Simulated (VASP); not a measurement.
# PaSiPt (P-6m2) in VASP: further runs

PaSiPt is run at these levels: PBEsol; tasks: single point, relaxation of shape and atoms at fixed volume.

All numbers are computed with VASP 6.6.1; they aren't measurements. Logs are shortened: lines on timing, memory, paths and dates and some standing lists are left out, and cuts for length are marked.

### Step 1. The cell of the first run

Symmetry: P-6m2, No. 187, hexagonal system. The conventional cell has a = 4.198 Å, b = 4.198 Å, c = 4.521 Å, α = 90.00°, β = 90.00°, γ = 120.00°. Within 4.6 Å of Pa (site symmetry -6m2) lie 6 Pt at 3.31 Å and 6 Si at 3.31 Å and 8 Pa at 4.20 to 4.52 Å. Pt (site symmetry -6m2) has 3 Si at 2.42 Å and 6 Pa at 3.31 Å within 3.4 Å. Within 3.4 Å of Si (site symmetry -6m2) lie 3 Pt at 2.42 Å and 6 Pa at 3.31 Å.

### Step 2. Single point, PBEsol, collinear spin

The input, INCAR:

```
ALGO = Normal
EDIFF = 1E-7
ENCUT = 520
GGA = PS
ISIF = 2
ISMEAR = 0
ISPIN = 2
LASPH = T
LCHARG = T
LELF = T
LMAXMIX = 6
LORBIT = 11
LREAL = F
LVHAR = T
LWAVE = F
MAGMOM = 2 0 0
NBANDS = 24
NELM = 150
PREC = Accurate
SIGMA = 0.05
```

The input, KPOINTS:

```
k-points
0
Gamma
  6 6 4
```

The input, POSCAR:

```
PaSiPt
1.0
    4.1978145298      0.0000000000      0.0000000000
   -2.0989072648      3.6354140231      0.0000000000
    0.0000000000      0.0000000000      4.5208657472
Pa Pt Si
1 1 1
Direct
    0.0000000000      0.0000000000      0.0000000000
    0.6666666667      0.3333333333      0.5000000000
    0.3333333333      0.6666666667      0.5000000000
```

Potentials or basis: VASP PAW PBE potentials, release 64 (Pa, Pt, Si).

On the command line:

```console
cat potpaw_PBE.64/Pa/POTCAR potpaw_PBE.64/Pt/POTCAR potpaw_PBE.64/Si/POTCAR > POTCAR
mpirun -np 1 vasp_std > vasp.out
```

OUTCAR:

```text
EDIFF = 1E-7
   ENCUT = 520
   GGA = PS
   ISIF = 2
   ISMEAR = 0
   ISPIN = 2
   LASPH = T
   LORBIT = 11
   LREAL = F
   NELM = 150
   PREC = Accurate

 ion  position               nearest neighbor table
   1  0.000  0.000  0.000-   2 3.31   3 3.31   2 3.31   3 3.31   3 3.31   3 3.31   2 3.31   2 3.31
                             2 3.31   2 3.31   3 3.31   3 3.31
   2  0.667  0.333  0.500-   3 2.42   3 2.42   3 2.42   1 3.31   1 3.31   1 3.31   1 3.31   1 3.31
                             1 3.31
   3  0.333  0.667  0.500-   2 2.42   2 2.42   2 2.42   1 3.31   1 3.31   1 3.31   1 3.31   1 3.31
                             1 3.31

  LATTYP: Found a hexagonal cell.
 ALAT       =     4.1978145298
 C/A-ratio  =     1.0769570011

  Lattice vectors:

 A1 = (   4.1978145298,   0.0000000000,   0.0000000000)
 A2 = (  -2.0989072648,   3.6354140231,   0.0000000000)
 A3 = (   0.0000000000,   0.0000000000,   4.5208657472)

Analysis of symmetry for initial positions (statically):
=====================================================================
 Subroutine PRICEL returns:
 Original cell was already a primitive cell.

 Routine SETGRP: Setting up the symmetry group for a
 hexagonal supercell.

 Subroutine GETGRP returns: Found 12 space group operations
 (whereof 12 operations were pure point group operations)
 out of a pool of 24 trial point group operations.

The static configuration has the point symmetry D_3h.

Analysis of symmetry for dynamics (positions and initial velocities):
=====================================================================
 Subroutine PRICEL returns:
 Original cell was already a primitive cell.

 Routine SETGRP: Setting up the symmetry group for a
 hexagonal supercell.

 Subroutine GETGRP returns: Found 12 space group operations
 (whereof 12 operations were pure point group operations)
 out of a pool of 24 trial point group operations.

The dynamic configuration has the point symmetry D_3h.

Analysis of structural, dynamic, and magnetic symmetry:
=====================================================================
 Subroutine PRICEL returns:
 Original cell was already a primitive cell.

 Routine SETGRP: Setting up the symmetry group for a
 hexagonal supercell.

 Subroutine GETGRP returns: Found 12 space group operations
 (whereof 12 operations were pure point group operations)
 out of a pool of 24 trial point group operations.

The overall configuration has the point symmetry D_3h.

 Subroutine INISYM returns: Found 12 space group operations
 (whereof 12 operations are pure point group operations),
 and found     1 'primitive' translations

----------------------------------------------------------------------------------------

                                     Primitive cell

  volume of cell :      68.9920

  direct lattice vectors                    reciprocal lattice vectors
     4.197814530  0.000000000  0.000000000     0.238219195  0.137535917  0.000000000
    -2.098907265  3.635414023  0.000000000     0.000000000  0.275071833  0.000000000
     0.000000000  0.000000000  4.520865747     0.000000000  0.000000000  0.221196571

  length of vectors
     4.197814530  4.197814530  4.520865747     0.275071833  0.275071833  0.221196571

  position of ions in fractional coordinates (direct lattice)
     0.000000000  0.000000000  0.000000000
     0.666666667  0.333333333  0.500000000
     0.333333333  0.666666667  0.500000000

  ion indices of the primitive-cell ions
   primitive index   ion index
                 1           1
                 2           2
                 3           3

----------------------------------------------------------------------------------------

 KPOINTS: k-points

Automatic generation of k-mesh.
 Grid dimensions read from file:
 generate k-points for:    6    6    4

 Generating k-lattice:

  Cartesian coordinates                     Fractional coordinates (reciprocal lattice)
     0.039703199  0.022922653  0.000000000     0.166666667  0.000000000  0.000000000
     0.000000000  0.045845306  0.000000000     0.000000000  0.166666667  0.000000000
     0.000000000  0.000000000  0.055299143     0.000000000  0.000000000  0.250000000

  Length of vectors
     0.045845306  0.045845306  0.055299143

  Shift w.r.t. Gamma in fractional coordinates (k-lattice)
     0.000000000  0.000000000  0.000000000

 Subroutine IBZKPT returns following result:
 ===========================================

 Found     21 irreducible k-points:

 Following reciprocal coordinates:
            Coordinates               Weight
  0.000000  0.000000  0.000000      1.000000
  0.166667  0.000000  0.000000      6.000000
  0.333333  0.000000  0.000000      6.000000
  0.500000  0.000000  0.000000      3.000000
  0.166667  0.166667  0.000000      6.000000
  0.333333  0.166667  0.000000     12.000000
[... 13 lines left out ...]
  0.333333  0.166667  0.500000     12.000000
  0.333333  0.333333  0.500000      2.000000
   k-points           NKPTS =     21   k-points in BZ     NKDIM =     21   number of bands    NBANDS=     24
   number of dos      NEDOS =    301   number of ions     NIONS =      3
   total plane-waves  NPLWV =  36864
   dimension x,y,z NGX =    32 NGY =   32 NGZ =   36
   dimension x,y,z NGXF=    64 NGYF=   64 NGZF=   72
   ions per type =               1   1   1
   NGX,Y,Z   is equivalent  to a cutoff of  12.67, 12.67, 13.24 a.u.
   NGXF,Y,Z  is equivalent  to a cutoff of  25.35, 25.35, 26.48 a.u.
 SYSTEM =  unknown system
   PREC   = accura    normal or accurate (medium, high low for compatibility)
   ISTART =      0    job   : 0-new  1-cont  2-samecut
   ICHARG =      2    charge: 1-file 2-atom 10-const
   ISPIN  =      2    spin polarized calculation?
   LNONCOLLINEAR =      F non collinear calculations
   LSORBIT =      F    spin-orbit coupling
   LASPH  =      T    aspherical Exc in radial PAW
   ENCUT  =  520.0 eV  38.22 Ry    6.18 a.u.   7.81  7.81  8.41*2*pi/ulx,y,z
   NELM   =    150;   NELMIN=  2; NELMDL= -5     # of ELM steps
   EDIFF  = 0.1E-06   stopping-criterion for ELM
   LREAL  =      F    real-space projection
   EDIFFG = 0.1E-05   stopping-criterion for IOM
   NSW    =      0    number of steps for IOM
   IBRION =     -1    ionic relax: 0-MD 1-quasi-New 2-CG
   NFREE  =      0    steps in history (QN), initial steepest desc. (CG)
   ISIF   =      2    stress and relaxation
   ISYM   =      2    0-nonsym 1-usesym 2-fastsym
   POTIM  = 0.5000    time-step for ionic-motion
   TEBEG  =    0.0;   TEEND  =   0.0 temperature during run
   PSTRESS=    0.0 pullay stress
   NELECT =      27.0000    total number of electrons
   NUPDOWN=      -1.0000    fix difference up-down
   EMIN   =  10.00;   EMAX   =-10.00  energy-range for DOS
[... 5 lines left out ...]
     AMIX     =   0.40;   BMIX     =  1.00
     AMIX_MAG =   1.60;   BMIX_MAG =  1.00
  volume/ion in A,a.u.               =      23.00       155.19
  Fermi-wavevector in a.u.,A,eV,Ry     =   1.197466  2.262883 19.509730  1.433925
  Thomas-Fermi vector in A             =   2.333380
   LORBIT       =     11    0 simple, 1 ext, 2 COOP (PROOUT), +10 PAW based schemes
   GGA     = PS    functional components
   LHFCALC =     F    Hartree Fock is set to
   AEXX    =    0.0000 exact exchange contribution
   IVDW    =     0    specifies the selected vdW correction
   LEPSILON=     F    determine dielectric tensor
   LRPA    =     F    only Hartree local field effects (RPA)
 spin polarized calculation
 Gauss-broadening in eV      SIGMA  =   0.05
  energy-cutoff  :      520.00
  volume of cell :       68.99
 maximum number of plane-waves:      1895
 NGX is ok and might be reduce to    32
   NGX = 15   NGY = 15   NGZ = 17

 number of electron      27.0000000 magnetization       0.9849017

 Free energy of the ion-electron system (eV)
  ---------------------------------------------------
  ext. energy  EPLUGINS =         0.00000000
  ---------------------------------------------------
  free energy    TOTEN  =       -24.86827992 eV

  energy without entropy =      -24.86549186  energy(sigma->0) =      -24.86688589

 E-fermi :   8.5630     XC(G=0): -11.1113

 val. band max:        8.5588960337   @ k =   0.3333   0.3333   0.0000
 cond. band min:       8.5766288462   @ k =   0.5000   0.0000   0.0000
 fundamental gap:      0.0177328126
 Fermi energy:         8.5630054278

 spin component 1

 k-point     1 :       0.0000    0.0000    0.0000
  band No.  band energies     occupation
      1     -34.2382      1.00000
      2     -10.4951      1.00000
      3     -10.3046      1.00000
      4     -10.3046      1.00000
      5      -1.2345      1.00000
      6       3.6680      1.00000
[... 16 lines left out ...]
     23      11.4491      0.00000
     24      11.5432      0.00000
[... 516 lines left out ...]
      1     -34.2220      1.00000
      2     -10.5688      1.00000
      3     -10.5578      1.00000
      4     -10.5331      1.00000
      5       0.6759      1.00000
      6       3.0935      1.00000
[... 16 lines left out ...]
     23      12.9472      0.00000
     24      13.0882      0.00000
 Fermi energy:         8.5630054278

 spin component 2

 k-point     1 :       0.0000    0.0000    0.0000
  band No.  band energies     occupation
      1     -33.8660      1.00000
      2     -10.2047      1.00000
      3      -9.9602      1.00000
      4      -9.9602      1.00000
      5      -1.1682      1.00000
      6       3.6925      1.00000
[... 16 lines left out ...]
     23      11.6822      0.00000
     24      11.7071      0.00000
[... 517 lines left out ...]
      2     -10.2801      1.00000
      3     -10.2126      1.00000
      4     -10.1876      1.00000
      5       0.7013      1.00000
      6       3.1703      1.00000
[... 16 lines left out ...]
     23      13.1405      0.00000
     24      13.3616      0.00000

------------------------ aborting loop because EDIFF is reached ----------------------------------------

  FORCE on cell =-STRESS in cart. coord.  units (eV):
  Direction    XX          YY          ZZ          XY          YZ          ZX
  --------------------------------------------------------------------------------------
  -------------------------------------------------------------------------------------
  Total       -6.2434993     -6.2434993    -10.1679400     -0.0000000     -0.0000000      0.0000000
  in kB     -144.9906223   -144.9906223   -236.1265505     -0.0000000     -0.0000000      0.0000000
  external PRESSURE =    -175.3692650 kB  Pullay stress =       0.0000000 kB

 VOLUME and BASIS-vectors are now :
 -----------------------------------------------------------------------------
  energy-cutoff  :      520.00
  volume of cell :       68.99
      direct lattice vectors                 reciprocal lattice vectors
     4.197814530  0.000000000  0.000000000     0.238219195  0.137535917  0.000000000
    -2.098907265  3.635414023  0.000000000     0.000000000  0.275071833  0.000000000
     0.000000000  0.000000000  4.520865747     0.000000000  0.000000000  0.221196571

 POSITION                                       TOTAL-FORCE (eV/Angst)
 -----------------------------------------------------------------------------------
      0.00000      0.00000      0.00000        -0.000000     -0.000000      0.000000
      2.09891      1.21180      2.26043        -0.000000     -0.000000      0.000000
     -0.00000      2.42361      2.26043         0.000000      0.000000      0.000000
 -----------------------------------------------------------------------------------
    total drift:                                0.000000     -0.000000      0.000000

  FREE ENERGIE OF THE ION-ELECTRON SYSTEM (eV)
  ---------------------------------------------------
  free  energy   TOTEN  =       -24.8682799191 eV

  energy  without entropy=      -24.8654918617  energy(sigma->0) =      -24.86688589

 total charge

# of ion       s       p       d       f       tot
--------------------------------------------------
    1        2.136   5.878   0.968   1.233  10.214
    2        0.747   0.680   8.012   0.000   9.439
    3        0.743   0.851   0.000   0.000   1.594
--------------------------------------------------
tot          3.626   7.409   8.980   1.233  21.247

 magnetization (x)

# of ion       s       p       d       f       tot
--------------------------------------------------
    1        0.009   0.018   0.127   0.558   0.712
    2       -0.004   0.050  -0.022   0.000   0.023
    3       -0.004  -0.004   0.000   0.000  -0.008
--------------------------------------------------
tot          0.001   0.064   0.105   0.558   0.728
```

Run time: 75 s. Hardware: 1 thread of AMD EPYC 7R13 (Zen 3), shared host; peak memory 0.23 GiB.

What came out:

```yaml
Free_energy: -24.8683 eV
Pressure: -17.5 GPa
Band_gap_on_the_k_mesh: zero (filled and empty bands overlap)
Net_moment: 0.98 μB per cell
Site_moments: Pa +0.71; Pt +0.02; Si -0.01 μB
Valence_electrons_inside_the_program's_atomic_spheres: Pa 10.21; Pt 9.44; Si 1.59
```

Caveat: the stress differs along the axes, from -24 to -14 GPa; the PAW data sets were made with another functional, which shifts forces and pressure a little; spin-orbit coupling is left out, which moves the levels of the heavy elements.

### Step 3. Single point, PBEsol, collinear spin

This run uses another cell than the first one, of 18.94 Å³/atom.

The input, INCAR:

```
SYSTEM = PaSiPt
PREC     = Accurate       ! precision mode
ENCUT    = 520            ! plane-wave cutoff, eV
EDIFF    = 1E-7           ! SCF threshold, eV
ISMEAR   = 0              ! smearing method
SIGMA    = 0.05           ! smearing width, eV
LREAL    = .FALSE.        ! projectors in reciprocal space
LASPH    = .TRUE.         ! aspherical terms in the spheres
NELM     = 150            ! most SCF steps
ALGO     = Normal         ! electronic algorithm
ISIF     = 2              ! what is computed and relaxed
LWAVE    = .FALSE.        ! write WAVECAR
LCHARG   = .TRUE.         ! write CHGCAR
ISPIN    = 2              ! spin polarisation
MAGMOM   = 0.05 0 0       ! initial moments
LORBIT   = 11             ! projections on sites
LMAXMIX  = 6              ! l up to which the mixer works
GGA      = PS             ! functional
LELF     = .TRUE.         ! ELF
LVHAR    = .TRUE.       
NBANDS   = 24             ! bands
```

The input, KPOINTS:

```
Automatic mesh
0
G
  8 8 8
  0 0 0
```

The input, POSCAR:

```
PaSiPt
1.0
    4.2009374076     -0.0000000001      0.0000000000
   -2.1004687037      3.6381185147      0.0000000000
    0.0000000000      0.0000000000      3.7186250661
Pa Pt Si
1 1 1
Direct
    0.0000000000      0.0000000000      0.0000000000
    0.6666666667      0.3333333333      0.5000000000
    0.3333333333      0.6666666667      0.5000000000
```

Potentials or basis: VASP PAW PBE potentials, release 64 (Pa, Pt, Si).

On the command line:

```console
cat potpaw_PBE.64/Pa/POTCAR potpaw_PBE.64/Pt/POTCAR potpaw_PBE.64/Si/POTCAR > POTCAR
mpirun -np 1 vasp_std > vasp.out
```

It took 1.9 min on 1 thread of AMD EPYC 7R13 (Zen 3), shared host; peak memory 0.26 GiB.

It converged, with:

* Free energy: -25.9695 eV
* Pressure: -0.1 GPa
* Net moment: 0.00 μB per cell
* Valence electrons inside the program's atomic spheres: Pa 10.61; Pt 9.65; Si 1.68

Stress tensor (GPa, compression positive):
```
-0.10  0.00  0.00
 0.00 -0.10  0.00
 0.00  0.00 -0.02
```

Levels at points of the mesh, in eV from the Fermi level:
Spin up:
| k point | band 10 | band 11 | band 12 | band 13 | band 14 | band 15 | band 16 | band 17 | band 18 | band 19 |
| --- | --- | --- | --- | --- | --- | --- | --- | --- | --- | --- |
| (0.00, 0.00, 0.00) | -4.07 | -1.32 | -0.83 | -0.83 | -0.25 | 0.95 | 0.95 | 1.08 | 1.08 | 1.19 |
| (0.50, 0.00, 0.00) | -4.23 | -4.23 | -1.14 | -0.08 | 0.05 | 0.58 | 0.73 | 0.92 | 0.96 | 1.02 |
| (0.00, 0.00, 0.50) | -4.54 | -2.72 | -0.36 | -0.36 | -0.02 | 0.82 | 1.17 | 1.17 | 1.21 | 1.81 |
| (0.50, 0.00, 0.50) | -3.09 | -2.98 | -2.46 | -1.48 | -0.20 | 0.58 | 0.77 | 0.85 | 1.07 | 1.23 |
Spin down:
```
           k point  band 10  band 11  band 12  band 13  band 14  band 15  band 16  band 17  band 18  band 19
(0.00, 0.00, 0.00)    -4.07    -1.32    -0.83    -0.83    -0.25     0.95     0.95     1.08     1.08     1.19
(0.50, 0.00, 0.00)    -4.23    -4.23    -1.14    -0.08     0.05     0.58     0.73     0.92     0.96     1.02
(0.00, 0.00, 0.50)    -4.54    -2.72    -0.36    -0.36    -0.02     0.82     1.17     1.17     1.21     1.81
(0.50, 0.00, 0.50)    -3.09    -2.98    -2.46    -1.48    -0.20     0.58     0.77     0.85     1.07     1.23
```

Caveat: the PAW data sets were made with another functional, which shifts forces and pressure a little; spin-orbit coupling is left out, which moves the levels of the heavy elements.

### Step 4. Relaxation of shape and atoms at fixed volume, PBEsol, collinear spin

This run uses another cell than the first one, of 18.94 Å³/atom.

The input, INCAR:

```
PREC = Accurate
ENCUT = 600
EDIFF = 1E-6
ISMEAR = 0
SIGMA = 0.05
LREAL = F
LASPH = T
NELM = 150
ALGO = Normal
ISIF = 4
LWAVE = F
LCHARG = F
ISPIN = 2
MAGMOM = 0.05 0 0
LORBIT = 11
LMAXMIX = 6
GGA = PS
IBRION = 2
NSW = 60
EDIFFG = -0.01
```

The input, KPOINTS:

```
Automatic mesh
0
Gamma
  8 8 8
```

POSCAR is that of step 3.

On the command line:

```console
cat potpaw_PBE.64/Pa/POTCAR potpaw_PBE.64/Pt/POTCAR potpaw_PBE.64/Si/POTCAR > POTCAR
mpirun -np 1 vasp_std > vasp.out
```

It took 1.8 min on 1 thread of AMD EPYC 7R13 (Zen 3), shared host; peak memory 0.29 GiB.

Results (log left out):

```yaml
Free_energy: -25.9694 eV
Pressure_after_relaxing: 0.0 GPa
Net_moment: 0.00 μB per cell
Valence_electrons_inside_the_program's_atomic_spheres: Pa 10.61; Pt 9.65; Si 1.68
```

Stress tensor (GPa, compression positive):
```
-0.07  0.00  0.00
 0.00 -0.07  0.00
 0.00  0.00  0.02
```

Final structure:
```
CELL_PARAMETERS angstrom
4.20094 0.00000 0.00000
-2.10047 3.63812 0.00000
0.00000 0.00000 3.71863
ATOMIC_POSITIONS crystal
Pa 0.00000 0.00000 0.00000
Pt 0.66667 0.33333 0.50000
Si 0.33333 0.66667 0.50000
```

Levels at points of the mesh, in eV from the Fermi level:
Spin up:
```csv
k point,band 12,band 13,band 14,band 15,band 16,band 17
"(0.00, 0.00, 0.00)",-0.83,-0.83,-0.25,0.95,0.95,1.08
"(0.50, 0.00, 0.00)",-1.14,-0.08,0.05,0.58,0.73,0.96
"(0.00, 0.00, 0.50)",-0.36,-0.36,-0.02,0.82,1.17,1.17
"(0.50, 0.00, 0.50)",-2.46,-1.48,-0.20,0.58,0.77,0.85
```
Spin down:
```csv
k point,band 12,band 13,band 14,band 15,band 16,band 17
"(0.00, 0.00, 0.00)",-0.83,-0.83,-0.25,0.95,0.95,1.08
"(0.50, 0.00, 0.00)",-1.14,-0.08,0.05,0.58,0.73,0.96
"(0.00, 0.00, 0.50)",-0.36,-0.36,-0.02,0.82,1.17,1.17
"(0.50, 0.00, 0.50)",-2.46,-1.48,-0.20,0.58,0.77,0.85
```

Caveat: the PAW data sets were made with another functional, which shifts forces and pressure a little; spin-orbit coupling is left out, which moves the levels of the heavy elements.

### Step 5. Overview

| task | cell | k mesh | cutoff (eV) | gap on the mesh (eV) | pressure (GPa) | moment (μB) |
| --- | --- | --- | --- | --- | --- | --- |
| single point | a = 4.198, b = 4.198, c = 4.521 Å, angles 90.0, 90.0, 120.0°, 3 atoms | 6 × 6 × 4 | 520 | none | -17.5 | 0.98 |
| single point | a = 4.201, b = 4.201, c = 3.719 Å, angles 90.0, 90.0, 120.0°, 3 atoms | 8 × 8 × 8 | 520 | none | -0.1 | 0.00 |
| relaxation of shape and atoms at fixed volume | relaxed from a = 4.201, b = 4.201, c = 3.719 Å, angles 90.0, 90.0, 120.0°, 3 atoms | 8 × 8 × 8 | 600 | none | 0.0 | 0.00 |

Alike in all rows: level PBEsol; potentials or basis VASP PAW PBE potentials, release 64 (Pa, Pt, Si); spin collinear; smearing gaussian 0.05 eV.

Caveats: the PAW data sets were made with another functional, which shifts forces and pressure a little; spin-orbit coupling is left out, which moves the levels of the heavy elements; the stress differs along the axes, from -24 to -14 GPa (at least some runs).

Absolute energies hang on the potentials; compare differences alone.
